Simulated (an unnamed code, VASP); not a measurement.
# Two plane-wave programs on WSe2

INCAR

```
SYSTEM = WSe2
  PREC = Accurate
  ENCUT = 400
  EDIFF = 1E-6
  ISMEAR = 0
  SIGMA = 0.04
  LREAL = .False.
  LASPH = .True.
  NELM = 120
  ALGO = Normal
  ISIF = 2
  LWAVE = .False.
  LCHARG = .False.
  LDIPOL = .True.
  IDIPOL = 3
  DIPOL = 0.5 0.5 0.661
  GGA = CA
  NBANDS = 49
  GGA_COMPAT = .False.
  NELMDL = -8
```

Contents of KPOINTS:

```
regular mesh
0
Gamma
  9 9 1
  0 0 0
```

Contents of POSCAR:

```
WSe2
1.0
    0.0000000284      5.6243888269      0.0000000000
   -4.8708636190     -2.8121943889      0.0000000000
    0.0000000000      0.0000000000     24.6598223027
Se W
6 3
Direct
    0.8333333333      0.1666666667      0.5932666086
    0.5000000000      0.5000000000      0.5933552297
    0.1666666667      0.8333333333      0.5937525169
    0.8333333333      0.1666666667      0.7290785685
    0.5000000000      0.5000000000      0.7290499427
    0.1666666667      0.8333333333      0.7288300168
    0.1665278522      0.4990236793      0.6614455866
    0.8324958271      0.8334721478      0.6614455866
    0.5009763207      0.1675041729      0.6614455866
```

Input for the unnamed code:

```yaml
crystal:
  lattice:
    - [2.84e-08, 5.6243888269, 0.0]
    - [-4.870863619, -2.8121943889, 0.0]
    - [0.0, 0.0, 24.6598223027]
  atoms:
    - { symbol: Se, position: [0.8333333333, 0.1666666667, 0.5932666086] }
    - { symbol: Se, position: [0.5, 0.5, 0.5933552297] }
    - { symbol: Se, position: [0.1666666667, 0.8333333333, 0.5937525169] }
    - { symbol: W, position: [0.1665278522, 0.4990236793, 0.6614455866] }
    - { symbol: W, position: [0.8324958271, 0.8334721478, 0.6614455866] }
    - { symbol: W, position: [0.5009763207, 0.1675041729, 0.6614455866] }
    - { symbol: Se, position: [0.8333333333, 0.1666666667, 0.7290785685] }
    - { symbol: Se, position: [0.5, 0.5, 0.7290499427] }
    - { symbol: Se, position: [0.1666666667, 0.8333333333, 0.7288300168] }
basis:
  ecutwfc: 420
kpoints:
  mp_grid: { grid: [9, 9, 1] }
hamiltonian:
  xc: lda
  pseudopotentials: { kind: paw, paw: { folder: soft_1 } }
scf:
  occupations: { method: gaussian, width: 0.04 }
  n_extra_bands: 9
  max_iter: 160
output:
  forces: true
  eigenvalues: true
  write_density: true
  write_potential: true
  elf: true
  volumetric_format: npy
efield:
  axis: 3
  dipole_correction: true
```

Alike in both runs: task single point; functional LDA; k mesh 9 × 9 × 1; occupations gaussian, width 0.04 eV; no spin polarisation.

```csv
,VASP,unnamed code
version,VASP 6.6.1,unnamed code
potentials or method,"VASP PAW LDA potentials, release 64 (Se, W_sv)","scalar-relativistic, plane waves, PAW"
plane-wave cutoff (eV),400,420
valence electrons in the cell,78,138
```

VASP gave:

```
gap on the k mesh at the Fermi level (eV) : 1.68
least direct gap on the mesh (eV)         : 1.76
rms of the force components (eV/Å)        : 0.070
```

Task: Which values does the unnamed code return?

Result: gap on the k mesh at the Fermi level (eV): 1.67; least direct gap on the mesh (eV): 1.76; rms of the force components (eV/Å): 0.087.

The unnamed code warns that its potentials were made for another functional, while VASP's fit it. LDA's correlation is that of Perdew and Zunger in VASP and of Perdew and Wang (1992) in the unnamed code. VASP's potentials hold 78 valence electrons a cell and the unnamed code's 138, so a difference there can come from the potentials and not from the codes. The unnamed code's warnings: xc potential rough in thin density.

Spin-orbit coupling is off throughout.

Time and hardware:

- unnamed code: 40 s of wall time on 2 threads of an AMD EPYC 7R13 (Zen 3), started by `dft run input.yaml --threads 2 --pin off --max-ram 20480MiB --backend cpu --events-out ev --progress --plain --runs-dir out`.

Each run was timed once on a shared host, so it is rough. A time includes anything else that the run computed. The unnamed code was a development build.
